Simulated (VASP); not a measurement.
# MgSnSb2 (P3m1) in VASP: further runs

Aim: see how the results for MgSnSb2 move with the level of theory and the settings. Levels: r2SCAN, PBE, PBEsol. Tasks: single point, relaxation of cell and atoms.

Everything below comes from runs of VASP 6.6.1. Logs are shortened: lines on timing, memory, paths and dates and some standing lists are left out, and cuts for length are marked.

### Step 1. The cell of the first run

The structure is trigonal, space group P3m1 (No. 156). The conventional cell has a = 4.629 Å, b = 4.629 Å, c = 7.525 Å, α = 90.00°, β = 90.00°, γ = 120.00°. Within 3.6 Å of Mg (site symmetry 3m) lie 4 Sb at 2.74 to 2.96 Å. Within 3.6 Å of Sn (site symmetry 3m) lie 4 Sb at 2.76 to 2.93 Å. Within 3.9 Å of Sb (site symmetry 3m) lie 3 Sn at 2.93 Å and 1 Mg at 2.96 Å. Sb (site symmetry 3m) has 3 Mg at 2.74 Å and 1 Sn at 2.76 Å within 3.6 Å.

### Step 2. Single point, r2SCAN

The input, POSCAR:

```
MgSnSb2
1.0
    4.6286143573      0.0000000000      0.0000000000
   -2.3143071787      4.0084976178      0.0000000000
    0.0000000000      0.0000000000      7.5251847826
Mg Sn Sb
1 1 2
Direct
    0.3333333333      0.6666666667     -0.0294816799
    0.6666666667      0.3333333333      0.5242701676
    0.3333333333      0.6666666667      0.3635509170
    0.6666666667      0.3333333333      0.8916605953
```

The input, INCAR.step1:

```
SYSTEM = MgSnSb2
ALGO = Normal
EDIFF = 1E-5
ENCUT = 660
GGA = PE
GGA_COMPAT = .False.
ISMEAR = -1
LASPH = .True.
LCHARG = .False.
LREAL = .False.
LWAVE = .True.
NBANDS = 21
NELM = 120
PREC = Accurate
SIGMA = 0.02
```

The input, INCAR.step2:

```
SYSTEM = MgSnSb2
ALGO = Normal
EDIFF = 1E-6
ENCUT = 660
GGA_COMPAT = .False.
ISIF = 2
ISMEAR = -1
ISTART = 1
LASPH = .True.
LCHARG = .False.
LMIXTAU = .True.
LREAL = .False.
LWAVE = .False.
METAGGA = R2SCAN
NBANDS = 21
NELM = 120
PREC = Accurate
SIGMA = 0.02
```

The input, KPOINTS:

```
k-points
0
Gamma
  6 6 4
  0 0 0
```

Potentials or basis: VASP PAW PBE potentials, release 64 (Mg, Sn_d, Sb).

Command:

```
cat potpaw_PBE.64/Mg/POTCAR potpaw_PBE.64/Sn_d/POTCAR potpaw_PBE.64/Sb/POTCAR > POTCAR
cp INCAR.step1 INCAR
mpirun -np 1 vasp_std > vasp.out
cp INCAR.step2 INCAR
mpirun -np 1 vasp_std > vasp.out
```

OUTCAR:

```text
SYSTEM = MgSnSb2
   EDIFF = 1E-6
   ENCUT = 660
   ISIF = 2
   ISMEAR = -1
   ISTART = 1
   LASPH = .True.
   LREAL = .False.
   METAGGA = R2SCAN
   NELM = 120
   PREC = Accurate

 ion  position               nearest neighbor table
   1  0.333  0.667  0.971-   4 2.74   4 2.74   4 2.74   3 2.96
   2  0.667  0.333  0.524-   4 2.76   3 2.93   3 2.93   3 2.93
   3  0.333  0.667  0.364-   2 2.93   2 2.93   2 2.93   1 2.96
   4  0.667  0.333  0.892-   1 2.74   1 2.74   1 2.74   2 2.76

  LATTYP: Found a hexagonal cell.
 ALAT       =     4.6286143573
 C/A-ratio  =     1.6257964483

  Lattice vectors:

 A1 = (   4.6286143573,   0.0000000000,   0.0000000000)
 A2 = (  -2.3143071787,   4.0084976178,   0.0000000000)
 A3 = (   0.0000000000,   0.0000000000,   7.5251847826)

Analysis of symmetry for initial positions (statically):
=====================================================================
 Subroutine PRICEL returns:
 Original cell was already a primitive cell.

 Routine SETGRP: Setting up the symmetry group for a
 hexagonal supercell.

 Subroutine GETGRP returns: Found  6 space group operations
 (whereof  6 operations were pure point group operations)
 out of a pool of 24 trial point group operations.

The static configuration has the point symmetry C_3v.

Analysis of symmetry for dynamics (positions and initial velocities):
=====================================================================
 Subroutine PRICEL returns:
 Original cell was already a primitive cell.

 Routine SETGRP: Setting up the symmetry group for a
 hexagonal supercell.

 Subroutine GETGRP returns: Found  6 space group operations
 (whereof  6 operations were pure point group operations)
 out of a pool of 24 trial point group operations.

The dynamic configuration has the point symmetry C_3v.

 Subroutine INISYM returns: Found  6 space group operations
 (whereof  6 operations are pure point group operations),
 and found     1 'primitive' translations

----------------------------------------------------------------------------------------

                                     Primitive cell

  volume of cell :     139.6207

  direct lattice vectors                    reciprocal lattice vectors
     4.628614357  0.000000000  0.000000000     0.216047379  0.124735012  0.000000000
    -2.314307179  4.008497618  0.000000000     0.000000000  0.249470025  0.000000000
     0.000000000  0.000000000  7.525184783     0.000000000  0.000000000  0.132887102

  length of vectors
     4.628614357  4.628614357  7.525184783     0.249470025  0.249470025  0.132887102

  position of ions in fractional coordinates (direct lattice)
     0.333333333  0.666666667  0.970518320
     0.666666667  0.333333333  0.524270168
     0.333333333  0.666666667  0.363550917
     0.666666667  0.333333333  0.891660595

  ion indices of the primitive-cell ions
   primitive index   ion index
                 1           1
                 2           2
                 3           3
                 4           4

----------------------------------------------------------------------------------------

 KPOINTS: k-points

Automatic generation of k-mesh.
 Grid dimensions read from file:
 generate k-points for:    6    6    4

 Generating k-lattice:

  Cartesian coordinates                     Fractional coordinates (reciprocal lattice)
     0.036007896  0.020789169  0.000000000     0.166666667  0.000000000  0.000000000
     0.000000000  0.041578337  0.000000000     0.000000000  0.166666667  0.000000000
     0.000000000  0.000000000  0.033221776     0.000000000  0.000000000  0.250000000

  Length of vectors
     0.041578337  0.041578337  0.033221776

  Shift w.r.t. Gamma in fractional coordinates (k-lattice)
     0.000000000  0.000000000  0.000000000

 Subroutine IBZKPT returns following result:
 ===========================================

 Found     24 irreducible k-points:

 Following reciprocal coordinates:
            Coordinates               Weight
  0.000000  0.000000  0.000000      1.000000
  0.166667  0.000000  0.000000      6.000000
  0.333333  0.000000  0.000000      6.000000
  0.500000 -0.000000  0.000000      3.000000
  0.166667  0.166667  0.000000      6.000000
  0.333333  0.166667  0.000000     12.000000
[... 16 lines left out ...]
  0.333333  0.166667  0.500000     12.000000
  0.333333  0.333333  0.500000      2.000000
   k-points           NKPTS =     24   k-points in BZ     NKDIM =     24   number of bands    NBANDS=     21
   number of dos      NEDOS =    301   number of ions     NIONS =      4
   total plane-waves  NPLWV = 102400
   dimension x,y,z NGX =    40 NGY =   40 NGZ =   64
   dimension x,y,z NGXF=    80 NGYF=   80 NGZF=  128
   ions per type =               1   1   2
   NGX,Y,Z   is equivalent  to a cutoff of  14.37, 14.37, 14.14 a.u.
   NGXF,Y,Z  is equivalent  to a cutoff of  28.73, 28.73, 28.28 a.u.
 SYSTEM =  MgSnSb2
   PREC   = accura    normal or accurate (medium, high low for compatibility)
   ISTART =      1    job   : 0-new  1-cont  2-samecut
   ICHARG =      0    charge: 1-file 2-atom 10-const
   ISPIN  =      1    spin polarized calculation?
   LNONCOLLINEAR =      F non collinear calculations
   LSORBIT =      F    spin-orbit coupling
   LASPH  =      T    aspherical Exc in radial PAW
   ENCUT  =  660.0 eV  48.51 Ry    6.96 a.u.   9.70  9.70 15.76*2*pi/ulx,y,z
   NELM   =    120;   NELMIN=  2; NELMDL=  0     # of ELM steps
   EDIFF  = 0.1E-05   stopping-criterion for ELM
   LREAL  =      F    real-space projection
   EDIFFG = 0.1E-04   stopping-criterion for IOM
   NSW    =      0    number of steps for IOM
   IBRION =     -1    ionic relax: 0-MD 1-quasi-New 2-CG
   NFREE  =      0    steps in history (QN), initial steepest desc. (CG)
   ISIF   =      2    stress and relaxation
   ISYM   =      2    0-nonsym 1-usesym 2-fastsym
   POTIM  = 0.5000    time-step for ionic-motion
   TEBEG  =    0.0;   TEEND  =   0.0 temperature during run
   PSTRESS=    0.0 pullay stress
   NELECT =      26.0000    total number of electrons
   NUPDOWN=      -1.0000    fix difference up-down
   EMIN   =  10.00;   EMAX   =-10.00  energy-range for DOS
   EFERMI =   0.00;   METHOD = LEGACY
   ISMEAR =    -1;   SIGMA  =   0.02  broadening in eV -4-tet -1-fermi 0-gaus
   EFERMI_NEDOS =   21; number of points for ismear=-14 and -15
   IALGO  =     38    algorithm
   IMIX   =      4    mixing-type and parameters
     AMIX     =   0.40;   BMIX     =  1.00
     AMIX_MAG =   1.60;   BMIX_MAG =  1.00
  volume/ion in A,a.u.               =      34.91       235.55
  Fermi-wavevector in a.u.,A,eV,Ry     =   0.934866  1.766641 11.891143  0.873974
  Thomas-Fermi vector in A             =   2.061715
   LORBIT       =      0    0 simple, 1 ext, 2 COOP (PROOUT), +10 PAW based schemes
   METAGGA = R2SCAN    functional components
   LHFCALC =     F    Hartree Fock is set to
   AEXX    =    0.0000 exact exchange contribution
   IVDW    =     0    specifies the selected vdW correction
   LEPSILON=     F    determine dielectric tensor
   LRPA    =     F    only Hartree local field effects (RPA)
 non-spin polarized calculation
  energy-cutoff  :      660.00
  volume of cell :      139.62
 maximum number of plane-waves:      5408
 NGX is ok and might be reduce to    40
   NGX = 19   NGY = 19   NGZ = 31

 number of electron      26.0000002 magnetization

 Free energy of the ion-electron system (eV)
  ---------------------------------------------------
  ext. energy  EPLUGINS =         0.00000000
  ---------------------------------------------------
  free energy    TOTEN  =       -80.89697007 eV

  energy without entropy =      -80.89597885  energy(sigma->0) =      -80.89647446

 E-fermi :   3.7776     XC(G=0):  -8.6992

 val. band max:        3.7508468311   @ k =   0.0000   0.0000   0.2500
 cond. band min:       3.8265172624   @ k =   0.0000   0.0000   0.5000
 fundamental gap:      0.0756704313
 Fermi energy:         3.7775628300

 k-point     1 :       0.0000    0.0000    0.0000
  band No.  band energies     occupation
      1     -18.6891      2.00000
      2     -18.6891      2.00000
      3     -18.6681      2.00000
      4     -18.6386      2.00000
      5     -18.6386      2.00000
      6      -7.4587      2.00000
[... 13 lines left out ...]
     20       9.3270      0.00000
     21       9.8598      0.00000

 k-point     2 :       0.1667    0.0000    0.0000
  band No.  band energies     occupation
      1     -18.6904      2.00000
      2     -18.6874      2.00000
      3     -18.6667      2.00000
      4     -18.6395      2.00000
      5     -18.6388      2.00000
      6      -7.2425      2.00000
[... 13 lines left out ...]
     20       9.4587      0.00000
     21       9.9581      0.00000

 k-point     3 :       0.3333    0.0000    0.0000
  band No.  band energies     occupation
      1     -18.6929      2.00000
      2     -18.6838      2.00000
      3     -18.6640      2.00000
      4     -18.6412      2.00000
      5     -18.6392      2.00000
      6      -6.6566      2.00000
[... 13 lines left out ...]
     20      10.1080      0.00000
     21      10.7560      0.00000
[... 457 lines left out ...]
 k-point    23 :       0.3333    0.1667    0.5000
  band No.  band energies     occupation
      1     -18.6930      2.00000
      2     -18.6830      2.00000
      3     -18.6629      2.00000
      4     -18.6416      2.00000
      5     -18.6398      2.00000
      6      -6.0862      2.00000
[... 13 lines left out ...]
     20       9.5994      0.00000
     21      10.9192      0.00000

 k-point    24 :       0.3333    0.3333    0.5000
  band No.  band energies     occupation
      1     -18.6923      2.00000
      2     -18.6833      2.00000
      3     -18.6625      2.00000
      4     -18.6410      2.00000
      5     -18.6409      2.00000
      6      -5.6899      2.00000
[... 13 lines left out ...]
     20      10.0712      0.00000
     21      10.6316      0.00000

------------------------ aborting loop because EDIFF is reached ----------------------------------------

  FORCE on cell =-STRESS in cart. coord.  units (eV):
  Direction    XX          YY          ZZ          XY          YZ          ZX
  --------------------------------------------------------------------------------------
  -------------------------------------------------------------------------------------
  Total        0.0359309      0.0359309      0.0617042     -0.0000000     -0.0000000     -0.0000000
  in kB        0.4123147      0.4123147      0.7080684     -0.0000000     -0.0000000     -0.0000000
  external PRESSURE =       0.5108993 kB  Pullay stress =       0.0000000 kB

 VOLUME and BASIS-vectors are now :
 -----------------------------------------------------------------------------
  energy-cutoff  :      660.00
  volume of cell :      139.62
      direct lattice vectors                 reciprocal lattice vectors
     4.628614357  0.000000000  0.000000000     0.216047379  0.124735012  0.000000000
    -2.314307179  4.008497618  0.000000000     0.000000000  0.249470025  0.000000000
     0.000000000  0.000000000  7.525184783     0.000000000  0.000000000  0.132887102

 POSITION                                       TOTAL-FORCE (eV/Angst)
 -----------------------------------------------------------------------------------
     -0.00000      2.67233      7.30333        -0.000000      0.000000      0.013000
      2.31431      1.33617      3.94523         0.000000      0.000000     -0.010495
     -0.00000      2.67233      2.73579        -0.000000     -0.000000     -0.026239
      2.31431      1.33617      6.70991         0.000000      0.000000      0.023734
 -----------------------------------------------------------------------------------
    total drift:                               -0.000000      0.000000     -0.003003

  FREE ENERGIE OF THE ION-ELECTRON SYSTEM (eV)
  ---------------------------------------------------
  free  energy   TOTEN  =       -80.8969700724 eV

  energy  without entropy=      -80.8959788483  energy(sigma->0) =      -80.89647446
```

Run time: 2.8 min. Hardware: 1 thread of Intel Xeon 6975P-C (Granite Rapids), shared host; peak memory 0.42 GiB.

Results:

| Property | Result |
| --- | --- |
| Free energy | -80.8970 eV |
| Pressure | 0.1 GPa |
| Largest force | 0.026 eV/Å |
| Band gap on the k mesh | zero (bands 13 and 14 overlap by 0.12 eV) |

Forces on the atoms (eV/Å):
```
Mg   0.000  0.000  0.013
Sn   0.000  0.000 -0.010
Sb   0.000  0.000 -0.026
Sb   0.000  0.000  0.024
```

Levels at points of the mesh, in eV from the Fermi level:
```
           k point  band 9  band 10  band 11  band 12  band 13  band 14  band 15  band 16  band 17  band 18
(0.00, 0.00, 0.00)   -1.49    -1.49    -0.98    -0.29     0.10     0.10     2.29     2.29     2.61     3.70
(0.50, 0.00, 0.00)   -3.51    -3.13    -2.61    -2.10    -0.57     0.63     3.03     3.25     3.33     4.45
(0.00, 0.00, 0.50)   -2.62    -1.38    -1.38    -0.15    -0.15     0.05     2.43     2.43     2.99     4.65
(0.50, 0.00, 0.50)   -3.84    -2.49    -2.32    -1.47    -0.91     0.43     1.53     3.22     3.27     4.30
```

Caveat: the PAW data sets were made with another functional, which shifts forces and pressure a little; spin-orbit coupling is left out, which moves the levels of the heavy elements.

### Step 3. Relaxation of cell and atoms, PBE

This run uses another cell than the first one, of 32.11 Å³/atom.

The input, INCAR:

```
PREC = Accurate
ENCUT = 600
EDIFF = 1E-7
ISMEAR = -1
SIGMA = 0.02
LREAL = F
LASPH = T
NELM = 120
ALGO = Normal
ISIF = 3
LWAVE = F
LCHARG = F
GGA = PE
IBRION = 2
NSW = 80
EDIFFG = -0.005
GGA_COMPAT = F
NELMIN = 4
```

The input, KPOINTS:

```
regular mesh
0
Gamma
  6 6 4
```

The input, POSCAR:

```
MgSnSb2
1.0
    4.4950586270      0.0000000000      0.0000000000
   -2.2475293135      3.8928349625      0.0000000000
    0.0000000000      0.0000000000      7.3404307379
Mg Sn Sb
1 1 2
Direct
    0.3333333333      0.6666666667      0.0000000000
    0.6666666667      0.3333333333      0.5000000000
    0.3333333333      0.6666666667      0.3750000000
    0.6666666667      0.3333333333      0.8750000000
```

Potentials or basis: VASP PAW PBE potentials, release 64 (Mg, Sn_d, Sb).

Command:

```
cat potpaw_PBE.64/Mg/POTCAR potpaw_PBE.64/Sn_d/POTCAR potpaw_PBE.64/Sb/POTCAR > POTCAR
mpirun -np 1 vasp_std > vasp.out
```

Wall time 5.4 min (1 thread of Intel Xeon 6975P-C (Granite Rapids), shared host); peak memory 0.33 GiB.

It converged, with:

| Property | Result |
| --- | --- |
| Free energy | -13.9816 eV |
| Relaxed volume | 35.90 Å³/atom |
| Relaxed cell | a = 4.684 Å, b = 4.684 Å, c = 7.557 Å, α = 90.00°, β = 90.00°, γ = 120.00° |
| Space group after relaxing (to 0.1 Å) | P3m1 (No. 156) |
| Energy gained by relaxing | 126.5 meV/atom |
| Ionic steps | 19 |
| Pressure after relaxing | 0.0 GPa |
| Largest force after relaxing | 0.003 eV/Å |
| Band gap on the k mesh | zero (bands 13 and 14 overlap by 0.23 eV) |

Forces in eV/Å, atoms in the order of the input:
```
Mg   0.000  0.000 -0.003
Sn   0.000  0.000 -0.001
Sb   0.000  0.000  0.001
Sb   0.000  0.000  0.003
```

The path:
```tsv
step	energy change (eV)	largest force (eV/Å)	pressure (GPa)	volume (Å³)
1	0.0000	1.3145	5.64	128.45
2	-0.3564	0.6310	-1.25	150.61
3	-0.3644	0.6946	-0.55	147.27
4	-0.4188	0.5333	-0.43	146.26
5	-0.4713	0.3392	-0.12	144.49
6	-0.4752	0.2705	0.01	143.83
7	-0.4883	0.1619	0.08	143.58
8	-0.4943	0.1944	0.19	143.23
9	-0.5017	0.1267	0.08	143.62
10	-0.5048	0.1103	-0.04	144.06
11	-0.5053	0.0774	-0.02	143.94
12	-0.5058	0.0495	0.01	143.65
13	-0.5060	0.0122	-0.01	143.64
14	-0.5060	0.0077	-0.01	143.64
15	-0.5061	0.0074	0.00	143.60
16	-0.5061	0.0107	0.01	143.55
17	-0.5061	0.0088	0.00	143.58
18	-0.5061	0.0055	-0.02	143.63
19	-0.5061	0.0035	-0.01	143.61
```

Final structure:
```
Mg Sn Sb
1.0
     4.68433    0.00000    0.00000
    -2.34216    4.05675    0.00000
     0.00000    0.00000    7.55718
Mg Sn Sb
1 1 2
Direct
  0.33333 0.66667 0.96853
  0.66667 0.33333 0.52366
  0.33333 0.66667 0.36270
  0.66667 0.33333 0.89511
```

Levels at points of the mesh, in eV from the Fermi level:
| k point | band 10 | band 11 | band 12 | band 13 | band 14 | band 15 | band 16 | band 17 |
| --- | --- | --- | --- | --- | --- | --- | --- | --- |
| (0.00, 0.00, 0.00) | -1.33 | -1.18 | -0.23 | 0.11 | 0.11 | 2.06 | 2.13 | 2.13 |
| (0.50, 0.00, 0.00) | -3.00 | -2.35 | -1.90 | -0.51 | 0.50 | 2.73 | 2.93 | 3.09 |
| (0.00, 0.00, 0.50) | -1.22 | -1.22 | -0.13 | -0.13 | -0.12 | 2.27 | 2.27 | 2.47 |
| (0.50, 0.00, 0.50) | -2.23 | -2.11 | -1.31 | -0.84 | 0.33 | 1.31 | 2.86 | 2.96 |

Caveat: spin-orbit coupling is left out, which moves the levels of the heavy elements.

[end of part 1 of 2]
